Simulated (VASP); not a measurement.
Wanted: the native input for a VASP 6.6.1 run.

- Task: single point
- Functional: r2SCAN
- Potentials or basis: VASP PAW PBE potentials, release 64 (P)
- Cutoff: 520 eV
- k mesh: 9 × 9 × 1
- Occupations: gaussian, width 0.02 eV
- Spin: no spin polarisation
- Dipole correction: yes
- Further INCAR settings: ALGO = Normal; EDIFF = 1e-07; NBANDS = 12

System: P, a slab with vacuum.

```
P
1.0
     3.21700    0.00000    0.00000
    -1.60850    2.78600    0.00000
     0.00000    0.00000   28.00000
P
2
Direct
  0.33333 0.66667 0.50000
  0.66667 0.33333 0.50000
```

One way to write it, as run:

POSCAR

```
P
1.0
    3.2170000000      0.0000000000      0.0000000000
   -1.6085000000      2.7860037240      0.0000000000
    0.0000000000      0.0000000000     28.0000000000
P
2
Direct
    0.3333333333      0.6666666667      0.5000000000
    0.6666666667      0.3333333333      0.5000000000
```

INCAR.step1

```
  PREC = Accurate
  ENCUT = 520
  ISMEAR = 0
  SIGMA = 0.02
  LREAL = False
  LASPH = True
  NELM = 80
  LDIPOL = True
  IDIPOL = 3
  DIPOL = 0.5 0.5 0.500
  NBANDS = 12
  GGA = PE
  ALGO = Normal
  EDIFF = 1E-4
  LWAVE = True
  LCHARG = False
```

INCAR.step2

```
  PREC = Accurate
  ENCUT = 520
  EDIFF = 1E-7
  ISMEAR = 0
  SIGMA = 0.02
  LREAL = False
  LASPH = True
  NELM = 80
  ALGO = Normal
  ISIF = 2
  LWAVE = False
  LCHARG = True
  LDIPOL = True
  IDIPOL = 3
  DIPOL = 0.5 0.5 0.500
  METAGGA = R2SCAN
  LMIXTAU = True
  LELF = True
  LVHAR = True
  LVACPOTAV = True
  NBANDS = 12
  ISTART = 1
```

KPOINTS

```
Automatic mesh
0
Gamma
  9 9 1
```

Potentials or basis: VASP PAW PBE potentials, release 64 (P).

Run with:

```bash
$ cat potpaw_PBE.64/P/POTCAR > POTCAR
$ cp INCAR.step1 INCAR
$ mpirun -np 1 vasp_std > vasp.out
$ cp INCAR.step2 INCAR
$ mpirun -np 1 vasp_std > vasp.out
```

Results of the run:

```yaml
Band_gap_on_the_k_mesh: zero (bands 5 and 6 overlap by 2.04 eV)
Work_function_of_the_upper_face: 3.50 eV
Work_function_of_the_lower_face: 3.50 eV
```

It took 2.5 min on 1 thread of AMD EPYC 9R45 96-Core Processor (Zen 5), on a shared host, peak memory 0.34 GiB.
